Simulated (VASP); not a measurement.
Write the native input for VASP 6.6.1 that does the following.

```
Task                   : single point
Functional             : PBE
Potentials or basis    : VASP PAW PBE potentials, release 64 (Ni)
Cutoff                 : 520 eV
k mesh                 : 22 × 22 × 22
Occupations            : gaussian, width 0.05 eV
Spin                   : no spin polarisation
Dipole correction      : no
Further INCAR settings : ALGO = Fast; EDIFF = 1e-07; NBANDS = 11
```

The structure of Ni lies in POSCAR:

```
Ni
1.0
    0.0000000000      1.7619350000      1.7619350000
    1.7619350000      0.0000000000      1.7619350000
    1.7619350000      1.7619350000      0.0000000000
Ni
1
Direct
    0.0000000000      0.0000000000      0.0000000000
```

The input as run:

INCAR

```
SYSTEM = Ni
PREC = Accurate
ENCUT = 520
EDIFF = 1E-7
ISMEAR = 0
SIGMA = 0.05
LREAL = .False.
LASPH = .True.
NELM = 100
ALGO = Fast
ISIF = 2
LWAVE = .False.
LCHARG = .True.
GGA = PE
LELF = .True.
LVHAR = .True.
NBANDS = 11
```

KPOINTS

```
regular mesh
0
Gamma
  22 22 22
  0 0 0
```

Potentials or basis: VASP PAW PBE potentials, release 64 (Ni).

The run is started by

```sh
$ cat potpaw_PBE.64/Ni/POTCAR > POTCAR
$ mpirun -np 1 vasp_std > vasp.out
```

Results of the run:

```yaml
Pressure: -2.2 GPa
Band_gap_on_the_k_mesh: zero (bands 5 and 6 overlap by 0.96 eV)
```

Caveat: the run has no spin polarisation.

Run time: 81 s on 1 thread of Intel Xeon 8259CL, with other jobs on the host, peak memory 0.16 GiB.
